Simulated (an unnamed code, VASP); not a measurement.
# Ga2PdS3 in VASP and in the unnamed code

```xyz
6
Lattice="5.0137 0.0000 0.0000 -2.5068 4.3420 0.0000 0.0000 0.0000 8.1012" Properties=species:S:1:pos:R:3 pbc="T T T"
Ga    0.0000    0.0000    6.4448
Ga    0.0000    0.0000    1.6564
Pd    0.0000    0.0000    4.0506
S     2.5068    0.0000    0.0000
S    -1.2534    2.1710    0.0000
S     1.2534    2.1710    0.0000
```

Alike in both runs: functional PBE; k mesh 12 × 12 × 6; occupations gaussian, width 0.1 eV; no spin polarisation.

The unnamed code relaxed the structure, and its values are those at the end. VASP's run is a single point on that final structure, the one shown.

|  | VASP | unnamed code |
| --- | --- | --- |
| version | VASP 6.6.1 | unnamed code |
| potentials or method | VASP PAW PBE potentials, release 64 (Ga_d, Pd, S) | scalar-relativistic, plane waves, PAW |
| plane-wave cutoff (eV) | 520 | 420 |
| valence electrons in the cell | 54 | 62 |

```csv
,VASP,unnamed code,unnamed code less VASP
gap on the k mesh at the Fermi level (eV),none,none,-
pressure (GPa),0.0,0.0,0.00
rms of the force components (eV/Å),0.007,0.002,-0.0052
```

A gap of «none» marks a metal or a gap that the smearing closes. With one functional, cell and mesh, what is left measures potentials, basis and numerics. VASP's potentials hold 54 valence electrons a cell and the unnamed code's 62, so a difference there can come from the potentials and not from the codes.

Time and hardware:

|  | VASP | unnamed code |
| --- | --- | --- |
| wall time | not given | 73 s |
| run on | 1 core | 1 thread |
| processor | AMD EPYC 9R45 (Zen 5) | Intel Xeon Platinum 8488C (Sapphire Rapids) |
| launch command | `mpirun -np 1 vasp_std > vasp.out` | `dft run input.yaml --threads 1 --pin off --max-ram 2560MiB --backend cpu --events-out ev --progress --plain --runs-dir out` |

Each run was timed once on a host shared with other jobs, which can slow it. The unnamed code's time covers its whole relaxation, of 4 steps. The unnamed code was a development build. These times show the scale of the cost.
